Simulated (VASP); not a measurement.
A run of VASP 6.6.1 is set up as follows.

Contents of INCAR:

```
PREC     = Accurate       # precision mode
ENCUT    = 600            # plane-wave cutoff, eV
EDIFF    = 1E-8           # SCF threshold, eV
ISMEAR   = 0              # smearing method
SIGMA    = 0.01           # smearing width, eV
LREAL    = False          # projectors in reciprocal space
LASPH    = True           # aspherical terms in the spheres
NELM     = 60             # most SCF steps
ALGO     = Normal         # electronic algorithm
ISIF     = 3              # what is computed and relaxed
LWAVE    = False          # write WAVECAR
LCHARG   = False          # write CHGCAR
GGA      = PS             # functional
IBRION   = 6              # ionic algorithm
NFREE    = 2            
POTIM    = 0.015          # step
NSW      = 1              # ionic steps
```

File KPOINTS:

```
regular mesh
0
Gamma
  6 6 6
```

Contents of POSCAR:

```
BaZrO3
1.0
    4.1806461900      0.0000000000      0.0000000000
    0.0000000000      4.1806461900      0.0000000000
    0.0000000000      0.0000000000      4.1806461900
Ba Zr O
1 1 3
Direct
    0.0000000000      0.0000000000      0.0000000000
    0.5000000000      0.5000000000      0.5000000000
    0.0000000000      0.5000000000      0.5000000000
    0.5000000000      0.0000000000      0.5000000000
    0.5000000000      0.5000000000      0.0000000000
```

Potentials or basis: VASP PAW PBE potentials, release 64 (Ba_sv, Zr_sv, O).

Command:

```bash
$ cat potpaw_PBE.64/Ba_sv/POTCAR potpaw_PBE.64/Zr_sv/POTCAR potpaw_PBE.64/O/POTCAR > POTCAR
$ mpirun -np 1 vasp_std > vasp.out
```

Task: Predict the elastic constants C11, C12, C44.

Result: 332, 85, 88 GPa.

Task: Predict the Voigt bulk modulus.

Result: 167 GPa.

Task: Estimate the highest phonon frequency at Γ, LO-TO splitting left out.

Result: 508 cm⁻¹.

Phonon frequencies in cm⁻¹ (negative: imaginary):
| q point | frequencies |
| --- | --- |
| (0.000, 0.000, 0.000) | 0 0 0 105 105 105 184 184 184 193 193 193 508 508 508 |

Note on the elastic constants: the cell is under a pressure of 1.0 GPa, the mean of the first three numbers on OUTCAR's first "in kB" line. VASP's IBRION = 6 tables leave the pressure out of the nine constants of the upper-left block (C11, C12, …, C33). This is a convention, and it matters only for a stressed cell: the moduli and the test of stability need the slopes of stress against strain, which include it. So 1.0 GPa was added to those nine, and the others, such as C44, are unchanged. That makes C11 332 GPa in place of 331, and the Voigt bulk modulus 167 GPa in place of 166.

Caveat: the cell is under stress, which shifts elastic constants; the PAW data sets were made with another functional, which shifts forces and pressure a little.

Run time: the PBEsol elastic-constant run behind this (5 atoms in its input) took 24 min on one MPI rank of AMD EPYC 7R13 (Zen 3). The host was shared with other jobs, which can slow a run.
